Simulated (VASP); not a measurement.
Here is a VASP 6.6.1 calculation.

INCAR

```
SYSTEM = Si4B
PREC = Accurate
ENCUT = 500
EDIFF = 1E-7
ISMEAR = 0
SIGMA = 0.2
LREAL = .FALSE.
LASPH = .TRUE.
NELM = 120
ALGO = Normal
ISIF = 3
LWAVE = .FALSE.
LCHARG = .FALSE.
GGA = PE
IBRION = 2
NSW = 36
EDIFFG = -0.08
GGA_COMPAT = .FALSE.
NELMIN = 4
```

The input KPOINTS:

```
regular mesh
0
G
  3 3 3
  0 0 0
```

POSCAR

```
Si4B
1.0
    0.0000000000      4.2577534800      4.2577534800
    4.2577534800      0.0000000000      4.2577534800
    4.2577534800      4.2577534800      0.0000000000
Si B
8 2
Direct
    0.2919259600      0.7080740400      0.7080740400
    0.7080740400      0.2919259600      0.2919259600
    0.7080740400      0.2919259600      0.7080740400
    0.2919259600      0.7080740400      0.2919259600
    0.7080740400      0.7080740400      0.2919259600
    0.2919259600      0.2919259600      0.7080740400
    0.0000000000      0.0000000000      0.0000000000
    0.5000000000      0.5000000000      0.5000000000
    0.2500000000      0.2500000000      0.2500000000
    0.7500000000      0.7500000000      0.7500000000
```

Potentials or basis: VASP PAW PBE potentials, release 64 (Si, B).

Command:

```sh
$ cat potpaw_PBE.64/Si/POTCAR potpaw_PBE.64/B/POTCAR > POTCAR
$ mpirun -np 1 vasp_std > vasp.out
```

(1) Estimate the relaxed volume.

(2) Predict the band gap on the k mesh.

Answers

(1) 18.82 Å³/atom.

(2) zero (bands 19 and 20 overlap by 0.66 eV).

Caveat: the k points lie up to 0.40 Å⁻¹ apart in the final cell, too coarse for converged energies and pressures of a metal; the volume moved by over 15 % at a fixed basis, so the end points are rough.

Time and hardware: the PBE cell relaxation behind this (10 atoms in its input) needed 4.1 min of wall time on one MPI rank of Intel Xeon 8481C. The host was shared with other jobs, which can slow a run.
